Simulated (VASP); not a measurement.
A run of VASP 6.6.1 is set up as follows.

The input INCAR:

```
SYSTEM = Li
PREC     = Accurate       ! precision mode
ENCUT    = 520            ! plane-wave cutoff, eV
EDIFF    = 1E-6           ! SCF threshold, eV
ISMEAR   = -1             ! smearing method
SIGMA    = 0.05           ! smearing width, eV
LREAL    = Auto         
LASPH    = .TRUE.         ! aspherical terms in the spheres
NELM     = 100            ! most SCF steps
ALGO     = Normal         ! electronic algorithm
ISIF     = 2              ! what is computed and relaxed
LWAVE    = .FALSE.        ! write WAVECAR
LCHARG   = .FALSE.        ! write CHGCAR
GGA      = PS             ! functional
NBANDS   = 40             ! bands
```

Contents of KPOINTS:

```
Automatic mesh
0
G
  3 3 3
  0 0 0
```

Contents of POSCAR:

```
Li
1.0
    6.9800000000      0.0000000000      0.0000000000
    0.0000000000      6.9800000000      0.0000000000
    0.0000000000      0.0000000000      6.9800000000
Li
17
Direct
    0.0006017192     -0.1168767908     -0.0353295129
    0.6501146132     -0.1549426934     -0.1160028653
   -0.0117191977      0.4677650430     -0.0502148997
   -0.0164326648     -0.0686246418      0.5526504298
    0.2512893983     -0.0485530086      0.2303868195
    0.3107020057      0.3898280802      0.0513753582
    0.6262177650     -0.0912034384      0.4528223496
    0.5944412607      0.1878223496      0.1052148997
   -0.1273782235      0.2193123209      0.3521633238
    0.1101575931      0.6161031519      0.2679369628
    0.2615186246      0.0681232092      0.7063753582
    0.4532664756      0.4408595989      0.5484383954
    0.5590830946      0.6875214900      0.1929656160
    0.7651002865      0.2197564470      0.7377507163
    0.2826217765      0.7091117479      0.7075358166
    0.8145128940      0.5934527221      0.6475358166
    0.2633094556      0.2650573066      0.4069340974
```

Potentials or basis: VASP PAW PBE potentials, release 64 (Li_sv).

Run with:

```console
$ cat potpaw_PBE.64/Li_sv/POTCAR > POTCAR
$ mpirun -np 1 vasp_std > vasp.out
```

(1) Estimate the largest force.

Answers

(1) 1.150 eV/Å.

Caveat: the PAW data sets were made with another functional, which shifts forces and pressure a little.

The PBEsol single point behind this (17 atoms in its input) took 5.2 min on one MPI rank of AMD EPYC 9R45 (Zen 5). The host was shared, so the time is rough.
